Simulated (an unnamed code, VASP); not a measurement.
InAs: VASP beside the unnamed code

INCAR

```
  PREC = Accurate
  ENCUT = 400
  EDIFF = 1E-6
  ISMEAR = 0
  SIGMA = 0.05
  LREAL = False
  LASPH = True
  NELM = 120
  ALGO = Normal
  ISIF = 2
  LWAVE = False
  LCHARG = False
  LDIPOL = True
  IDIPOL = 3
  DIPOL = 0.5 0.5 0.390
  GGA = PE
  IVDW = 12
  NBANDS = 26
  GGA_COMPAT = False
  NELMDL = -8
```

KPOINTS

```
regular mesh
0
Gamma
  6 6 1
```

File POSCAR:

```
InAs
1.0
    4.3353547912      0.0000000000      0.0000000000
   -2.1676773956      3.7545273836      0.0000000000
    0.0000000000      0.0000000000     18.8390652132
In As
2 2
Direct
    0.3333333333      0.6666666667      0.2744049425
    0.8888888889      1.4444444444      0.5403168946
    0.6666666667      0.3333333333      0.2388653550
    1.2222222222      1.1111111111      0.5047773071
```

Input for the unnamed code:

```yaml
crystal:
  lattice:
    - [4.3353547912, 0.0, 0.0]
    - [-2.1676773956, 3.7545273836, 0.0]
    - [0.0, 0.0, 18.8390652132]
  atoms:
    - { symbol: In, position: [0.3333333333, 0.6666666667, 0.2744049425] }
    - { symbol: As, position: [0.6666666667, 0.3333333333, 0.238865355] }
    - { symbol: In, position: [0.8888888889, 1.4444444444, 0.5403168946] }
    - { symbol: As, position: [1.2222222222, 1.1111111111, 0.5047773071] }
basis:
  ecutwfc: 420
kpoints:
  mp_grid: { grid: [6, 6, 1] }
hamiltonian:
  xc: pbe
  pseudopotentials: { kind: paw, paw: { folder: soft_1 } }
  dispersion: d3bj
scf:
  occupations: { method: gaussian, width: 0.05 }
output:
  forces: true
  eigenvalues: true
  write_density: true
  write_potential: true
  elf: true
  volumetric_format: npy
efield:
  axis: 3
  dipole_correction: true
  ramp_width: 0.04
```

Alike in both runs: task single point; functional PBE; dispersion D3(BJ); k mesh 6 × 6 × 1; occupations gaussian, width 0.05 eV; no spin polarisation.

|  | VASP | unnamed code |
| --- | --- | --- |
| version | VASP 6.6.1 | unnamed code |
| potentials or method | VASP PAW PBE potentials, release 64 (In_d, As), cutoff 400 eV | scalar-relativistic, plane waves, PAW |
| valence electrons in the cell | 36 | 56 |

|  | VASP | unnamed code | unnamed code less VASP |
| --- | --- | --- | --- |
| gap on the k mesh at the Fermi level (eV) | 0.10 | 0.10 | +0.001 |
| least direct gap on the mesh (eV) | 0.10 | 0.10 | +0.001 |
| rms of the force components (eV/Å) | 0.041 | 0.040 | -0.0009 |

VASP's potentials hold 36 valence electrons a cell and the unnamed code's 56, so a difference there can come from the potentials and not from the codes. The unnamed code's warnings: xc potential rough in thin density.

Run times:

- unnamed code: 15 s of wall time on 1 thread of an Arm Neoverse V2, started by `dft run input.yaml --threads 1 --pin off --max-ram 3072MiB --backend cpu --events-out ev --progress --plain --runs-dir out`.

Each time is that of a single run on a shared host, so it is rough. A time includes anything else that the run computed. The unnamed code was a development build.
